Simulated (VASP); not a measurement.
# MoW3 (Fm-3m) in VASP: single point with PBE

Aim: the single point of MoW3 with PBE.

Program: VASP 6.6.1. These are calculated values, not measurements. Logs are shortened: lines on timing, memory, paths and dates and some standing lists are left out, and cuts for length are marked.

### Step 1. The cell of the first run

It takes space group Fm-3m (No. 225, cubic). The conventional cell has a = 6.360 Å, b = 6.360 Å, c = 6.360 Å, α = 90.00°, β = 90.00°, γ = 90.00°. Within 3.6 Å of Mo (site symmetry m-3m) lie 14 W at 2.75 to 3.18 Å. Within 3.6 Å of W (site symmetry -43m) lie 10 W at 2.75 to 3.18 Å and 4 Mo at 2.75 Å. Within 3.6 Å of W (site symmetry m-3m) lie 8 W at 2.75 Å and 6 Mo at 3.18 Å.

The cell was generated, and may not be a known phase.

### Step 2. Single point, PBE, collinear spin

The input, INCAR:

```
PREC = Accurate
ENCUT = 500
EDIFF = 1E-6
ISMEAR = 0
SIGMA = 0.1
LREAL = False
LASPH = True
NELM = 200
ALGO = Normal
ISIF = 2
LWAVE = False
LCHARG = False
ISPIN = 2
MAGMOM = 1 0 0 0
LORBIT = 11
LMAXMIX = 4
GGA = PE
NBANDS = 40
GGA_COMPAT = False
```

The input, KPOINTS:

```
Automatic mesh
0
Gamma
  6 6 6
```

The input, POSCAR:

```
MoW3
1.0
    0.0000000000      3.1801899100      3.1801899100
    3.1801899100      0.0000000000      3.1801899100
    3.1801899100      3.1801899100      0.0000000000
Mo W
1 3
Direct
    0.5000000000      0.5000000000      0.5000000000
    0.7500000000      0.7500000000      0.7500000000
    0.2500000000      0.2500000000      0.2500000000
    0.0000000000      0.0000000000      0.0000000000
```

Potentials or basis: VASP PAW PBE potentials, release 64 (Mo_sv, W_sv).

Started as:

```console
cat potpaw_PBE.64/Mo_sv/POTCAR potpaw_PBE.64/W_sv/POTCAR > POTCAR
mpirun -np 1 vasp_std > vasp.out
```

OUTCAR:

```text
PREC = Accurate
   ENCUT = 500
   EDIFF = 1E-6
   ISMEAR = 0
   LREAL = False
   LASPH = True
   NELM = 200
   ISIF = 2
   ISPIN = 2
   LORBIT = 11
   GGA = PE

 ion  position               nearest neighbor table
   1  0.500  0.500  0.500-   2 2.75   3 2.75   3 2.75   3 2.75   3 2.75   2 2.75   2 2.75   2 2.75
                             4 3.18   4 3.18   4 3.18   4 3.18   4 3.18   4 3.18
   2  0.750  0.750  0.750-   1 2.75   4 2.75   1 2.75   1 2.75   1 2.75   4 2.75   4 2.75   4 2.75
                             3 3.18   3 3.18   3 3.18   3 3.18   3 3.18   3 3.18
   3  0.250  0.250  0.250-   1 2.75   4 2.75   4 2.75   4 2.75   4 2.75   1 2.75   1 2.75   1 2.75
                             2 3.18   2 3.18   2 3.18   2 3.18   2 3.18   2 3.18
   4  0.000  0.000  0.000-   2 2.75   3 2.75   2 2.75   2 2.75   2 2.75   3 2.75   3 2.75   3 2.75
                             1 3.18   1 3.18   1 3.18   1 3.18   1 3.18   1 3.18

  LATTYP: Found a face centered cubic cell.
 ALAT       =     6.3603798200

  Lattice vectors:

 A1 = (   0.0000000000,   3.1801899100,   3.1801899100)
 A2 = (   3.1801899100,   0.0000000000,   3.1801899100)
 A3 = (   3.1801899100,   3.1801899100,   0.0000000000)

Analysis of symmetry for initial positions (statically):
=====================================================================
 Subroutine PRICEL returns:
 Original cell was already a primitive cell.

 Routine SETGRP: Setting up the symmetry group for a
 face centered cubic supercell.

 Subroutine GETGRP returns: Found 48 space group operations
 (whereof 48 operations were pure point group operations)
 out of a pool of 48 trial point group operations.

The static configuration has the point symmetry O_h .

Analysis of symmetry for dynamics (positions and initial velocities):
=====================================================================
 Subroutine PRICEL returns:
 Original cell was already a primitive cell.

 Routine SETGRP: Setting up the symmetry group for a
 face centered cubic supercell.

 Subroutine GETGRP returns: Found 48 space group operations
 (whereof 48 operations were pure point group operations)
 out of a pool of 48 trial point group operations.

The dynamic configuration has the point symmetry O_h .

Analysis of structural, dynamic, and magnetic symmetry:
=====================================================================
 Subroutine PRICEL returns:
 Original cell was already a primitive cell.

 Routine SETGRP: Setting up the symmetry group for a
 face centered cubic supercell.

 Subroutine GETGRP returns: Found 48 space group operations
 (whereof 48 operations were pure point group operations)
 out of a pool of 48 trial point group operations.

The overall configuration has the point symmetry O_h .

 Subroutine INISYM returns: Found 48 space group operations
 (whereof 48 operations are pure point group operations),
 and found     1 'primitive' translations

----------------------------------------------------------------------------------------

                                     Primitive cell

  volume of cell :      64.3264

  direct lattice vectors                    reciprocal lattice vectors
     0.000000000  3.180189910  3.180189910    -0.157223315  0.157223315  0.157223315
     3.180189910  0.000000000  3.180189910     0.157223315 -0.157223315  0.157223315
     3.180189910  3.180189910  0.000000000     0.157223315  0.157223315 -0.157223315

  length of vectors
     4.497467702  4.497467702  4.497467702     0.272318770  0.272318770  0.272318770

  position of ions in fractional coordinates (direct lattice)
     0.500000000  0.500000000  0.500000000
     0.750000000  0.750000000  0.750000000
     0.250000000  0.250000000  0.250000000
     0.000000000  0.000000000  0.000000000

  ion indices of the primitive-cell ions
   primitive index   ion index
                 1           1
                 2           2
                 3           3
                 4           4

----------------------------------------------------------------------------------------

[... 21 lines left out ...]

 Found     16 irreducible k-points:

 Following reciprocal coordinates:
            Coordinates               Weight
  0.000000  0.000000  0.000000      1.000000
  0.166667  0.000000  0.000000      8.000000
  0.333333  0.000000  0.000000      8.000000
  0.500000  0.000000  0.000000      4.000000
  0.166667  0.166667  0.000000      6.000000
  0.333333  0.166667  0.000000     24.000000
[... 8 lines left out ...]
 -0.333333  0.333333  0.166667     24.000000
 -0.333333  0.500000  0.166667     12.000000
   k-points           NKPTS =     16   k-points in BZ     NKDIM =     16   number of bands    NBANDS=     40
   number of dos      NEDOS =    301   number of ions     NIONS =      4
   total plane-waves  NPLWV =  46656
   dimension x,y,z NGX =    36 NGY =   36 NGZ =   36
   dimension x,y,z NGXF=    72 NGYF=   72 NGZF=   72
   ions per type =               1   3
   NGX,Y,Z   is equivalent  to a cutoff of  13.31, 13.31, 13.31 a.u.
   NGXF,Y,Z  is equivalent  to a cutoff of  26.61, 26.61, 26.61 a.u.
 SYSTEM =  unknown system
   PREC   = accura    normal or accurate (medium, high low for compatibility)
   ISTART =      0    job   : 0-new  1-cont  2-samecut
   ICHARG =      2    charge: 1-file 2-atom 10-const
   ISPIN  =      2    spin polarized calculation?
   LNONCOLLINEAR =      F non collinear calculations
   LSORBIT =      F    spin-orbit coupling
   LASPH  =      T    aspherical Exc in radial PAW
   ENCUT  =  500.0 eV  36.75 Ry    6.06 a.u.   8.20  8.20  8.20*2*pi/ulx,y,z
   NELM   =    200;   NELMIN=  2; NELMDL= -5     # of ELM steps
   EDIFF  = 0.1E-05   stopping-criterion for ELM
   LREAL  =      F    real-space projection
   EDIFFG = 0.1E-04   stopping-criterion for IOM
   NSW    =      0    number of steps for IOM
   IBRION =     -1    ionic relax: 0-MD 1-quasi-New 2-CG
   NFREE  =      0    steps in history (QN), initial steepest desc. (CG)
   ISIF   =      2    stress and relaxation
   ISYM   =      2    0-nonsym 1-usesym 2-fastsym
   POTIM  = 0.5000    time-step for ionic-motion
   TEBEG  =    0.0;   TEEND  =   0.0 temperature during run
   PSTRESS=    0.0 pullay stress
   NELECT =      56.0000    total number of electrons
   NUPDOWN=      -1.0000    fix difference up-down
   EMIN   =  10.00;   EMAX   =-10.00  energy-range for DOS
   EFERMI =   0.00;   METHOD = LEGACY
   ISMEAR =     0;   SIGMA  =   0.10  broadening in eV -4-tet -1-fermi 0-gaus
   EFERMI_NEDOS =   21; number of points for ismear=-14 and -15
   IALGO  =     38    algorithm
   IMIX   =      4    mixing-type and parameters
     AMIX     =   0.40;   BMIX     =  1.00
     AMIX_MAG =   1.60;   BMIX_MAG =  1.00
  volume/ion in A,a.u.               =      16.08       108.52
  Fermi-wavevector in a.u.,A,eV,Ry     =   1.563176  2.953974 33.246083  2.443518
  Thomas-Fermi vector in A             =   2.665986
   LORBIT       =     11    0 simple, 1 ext, 2 COOP (PROOUT), +10 PAW based schemes
   GGA     = PE    functional components
   LHFCALC =     F    Hartree Fock is set to
   AEXX    =    0.0000 exact exchange contribution
   IVDW    =     0    specifies the selected vdW correction
   LEPSILON=     F    determine dielectric tensor
   LRPA    =     F    only Hartree local field effects (RPA)
 spin polarized calculation
 Gauss-broadening in eV      SIGMA  =   0.10
  energy-cutoff  :      500.00
  volume of cell :       64.33
 maximum number of plane-waves:      1660
 NGX is ok and might be reduce to    36

 number of electron      56.0000007 magnetization       0.0001433

 number of electron      56.0000007 magnetization      -0.0000196

 Free energy of the ion-electron system (eV)
  ---------------------------------------------------
  ext. energy  EPLUGINS =         0.00000000
  ---------------------------------------------------
  free energy    TOTEN  =       -49.83174485 eV

  energy without entropy =      -49.82707459  energy(sigma->0) =      -49.82940972

 E-fermi :  11.4232     XC(G=0): -13.4823

 val. band max:       11.4060698524   @ k =  -0.1667   0.1667   0.0000
 cond. band min:      11.6194409543   @ k =   0.3333   0.1667   0.0000
 fundamental gap:      0.2133711019
 Fermi energy:        11.4231585765

 spin component 1

 k-point     1 :       0.0000    0.0000    0.0000
  band No.  band energies     occupation
      1     -62.7352      1.00000
      2     -62.6800      1.00000
      3     -62.5068      1.00000
      4     -49.6337      1.00000
      5     -27.1031      1.00000
      6     -27.1031      1.00000
[... 677 lines left out ...]
     39      16.1887      0.00000
     40      16.2495      0.00000
 Fermi energy:        11.4231585765

 spin component 2

 k-point     1 :       0.0000    0.0000    0.0000
  band No.  band energies     occupation
      1     -62.7352      1.00000
      2     -62.6800      1.00000
      3     -62.5068      1.00000
      4     -49.6338      1.00000
      5     -27.1031      1.00000
      6     -27.1031      1.00000
[... 677 lines left out ...]
     39      16.1887      0.00000
     40      16.2495      0.00000

------------------------ aborting loop because EDIFF is reached ----------------------------------------

  FORCE on cell =-STRESS in cart. coord.  units (eV):
  Direction    XX          YY          ZZ          XY          YZ          ZX
  --------------------------------------------------------------------------------------
  -------------------------------------------------------------------------------------
  Total        0.0822897      0.0822897      0.0822897      0.0000000      0.0000000      0.0000000
  in kB        2.0495898      2.0495898      2.0495898      0.0000000      0.0000000      0.0000000
  external PRESSURE =       2.0495898 kB  Pullay stress =       0.0000000 kB

 VOLUME and BASIS-vectors are now :
 -----------------------------------------------------------------------------
  energy-cutoff  :      500.00
  volume of cell :       64.33
      direct lattice vectors                 reciprocal lattice vectors
     0.000000000  3.180189910  3.180189910    -0.157223315  0.157223315  0.157223315
     3.180189910  0.000000000  3.180189910     0.157223315 -0.157223315  0.157223315
     3.180189910  3.180189910  0.000000000     0.157223315  0.157223315 -0.157223315

 POSITION                                       TOTAL-FORCE (eV/Angst)
 -----------------------------------------------------------------------------------
      3.18019      3.18019      3.18019         0.000000     -0.000000      0.000000
      4.77028      4.77028      4.77028        -0.000000      0.000000     -0.000000
      1.59009      1.59009      1.59009        -0.000000     -0.000000      0.000000
      0.00000      0.00000      0.00000         0.000000     -0.000000      0.000000
 -----------------------------------------------------------------------------------
    total drift:                                0.000000      0.000000      0.000000

  FREE ENERGIE OF THE ION-ELECTRON SYSTEM (eV)
  ---------------------------------------------------
  free  energy   TOTEN  =       -49.8317448498 eV

  energy  without entropy=      -49.8270745866  energy(sigma->0) =      -49.82940972

 total charge

# of ion       s       p       d       tot
------------------------------------------
    1        2.359   6.224   3.906  12.490
    2        2.404   6.328   3.291  12.023
    3        2.404   6.328   3.291  12.023
    4        2.401   6.337   3.331  12.069
--------------------------------------------------
tot          9.569  25.217  13.819  48.604

 magnetization (x)

# of ion       s       p       d       tot
------------------------------------------
    1       -0.000  -0.000  -0.000  -0.000
    2       -0.000   0.000  -0.000  -0.000
    3       -0.000   0.000  -0.000  -0.000
    4        0.000   0.000   0.000   0.000
--------------------------------------------------
tot          0.000   0.000  -0.000  -0.000
```

It took 2.2 min on 1 thread of Intel Xeon 8481C, shared host; peak memory 0.27 GiB.

Results:

```
Free energy                                           : -49.8317 eV
Pressure                                              : 0.2 GPa
Band gap on the k mesh                                : zero (filled and empty bands overlap)
Net moment                                            : 0.00 μB per cell
Valence electrons inside the program's atomic spheres : Mo 12.49; W 12.02, 12.07 (each value once)
```

Levels at points of the mesh, in eV from the Fermi level:
Spin up:
| k point | band 24 | band 25 | band 26 | band 27 | band 28 | band 29 | band 30 | band 31 | band 32 | band 33 |
| --- | --- | --- | --- | --- | --- | --- | --- | --- | --- | --- |
| (0.00, 0.00, 0.00) | -2.76 | -2.76 | -1.21 | -1.21 | -1.21 | 1.97 | 1.97 | 2.95 | 2.95 | 3.25 |
| (0.50, 0.00, 0.00) | -2.99 | -2.82 | -2.82 | -2.77 | -2.77 | 1.91 | 1.91 | 2.36 | 2.36 | 2.44 |
| (0.50, 0.50, 0.00) | -2.64 | -0.59 | -0.59 | -0.44 | -0.44 | 0.89 | 0.89 | 1.05 | 1.38 | 1.83 |
Spin down:
| k point | band 25 | band 26 | band 27 | band 28 | band 29 | band 30 | band 31 | band 32 |
| --- | --- | --- | --- | --- | --- | --- | --- | --- |
| (0.00, 0.00, 0.00) | -2.76 | -1.21 | -1.21 | -1.21 | 1.97 | 1.97 | 2.95 | 2.95 |
| (0.50, 0.00, 0.00) | -2.82 | -2.82 | -2.77 | -2.77 | 1.91 | 1.91 | 2.36 | 2.36 |
| (0.50, 0.50, 0.00) | -0.59 | -0.59 | -0.44 | -0.44 | 0.89 | 0.89 | 1.05 | 1.38 |

Caveat: spin-orbit coupling is left out, which moves the levels of the heavy elements.

The gap in the log of VASP goes by the Fermi energy; the results here count the filled bands.